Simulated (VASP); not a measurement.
Write the native input for VASP 6.6.1 that does the following.

```
Task                   : relaxation of cell and atoms
Functional             : PBE
Potentials or basis    : VASP PAW PBE potentials, release 64 (Sr_sv, Hg, N)
Cutoff                 : 600 eV
k mesh                 : 10 × 10 × 10
Occupations            : gaussian, width 0.1 eV
Spin                   : no spin polarisation
Dipole correction      : no
Further INCAR settings : ALGO = Fast; EDIFF = 1e-06; IBRION = 2; EDIFFG = -0.01; NSW = 100; ISIF = 3
```

The structure of SrHgN lies in POSCAR:

```
SrHgN
1.0
    5.0605602754      0.0000000000      0.0000000000
    0.0000000000      5.0605602754      0.0000000000
    0.0000000000      0.0000000000      4.5088080373
Sr Hg N
1 1 1
Direct
    0.5000000000      0.5000000000      0.0000000000
    0.0000000000      0.0000000000      0.0000000000
    0.5000000000      0.5000000000      0.5000000000
```

The cell was generated, and may not be a known phase.

The input as run:

INCAR

```
PREC = Accurate ; ENCUT = 600
EDIFF = 1E-6 ; ISMEAR = 0
SIGMA = 0.1 ; LREAL = F
LASPH = T ; NELM = 80
ALGO = Fast ; ISIF = 3
LWAVE = F ; LCHARG = F
GGA = PE ; IBRION = 2
NSW = 100 ; EDIFFG = -0.01
```

KPOINTS

```
regular mesh
0
Gamma
  10 10 10
```

Potentials or basis: VASP PAW PBE potentials, release 64 (Sr_sv, Hg, N).

The run is started by

```console
$ cat potpaw_PBE.64/Sr_sv/POTCAR potpaw_PBE.64/Hg/POTCAR potpaw_PBE.64/N/POTCAR > POTCAR
$ mpirun -np 1 vasp_std > vasp.out
```

Results of the run:

The relaxed volume is 39.62 Å³/atom and the relaxed cell is a = 5.245 Å, b = 5.245 Å, c = 4.321 Å, α = 90.00°, β = 90.00°, γ = 90.00°. The space group after relaxing (to 0.1 Å) is P4/mmm (No. 123) and the energy gained by relaxing is 17.6 meV/atom. The ionic steps are 12 and the pressure after relaxing is 0.0 GPa. The band gap on the k mesh is zero (an odd number of electrons rules out a gap without spin polarisation).

Caveat: spin-orbit coupling is left out, which moves the levels of the heavy elements.

Wall time 49 min on 1 thread of Oxide Virtual Turin-like Processor (shared host), peak memory 0.5 GiB.
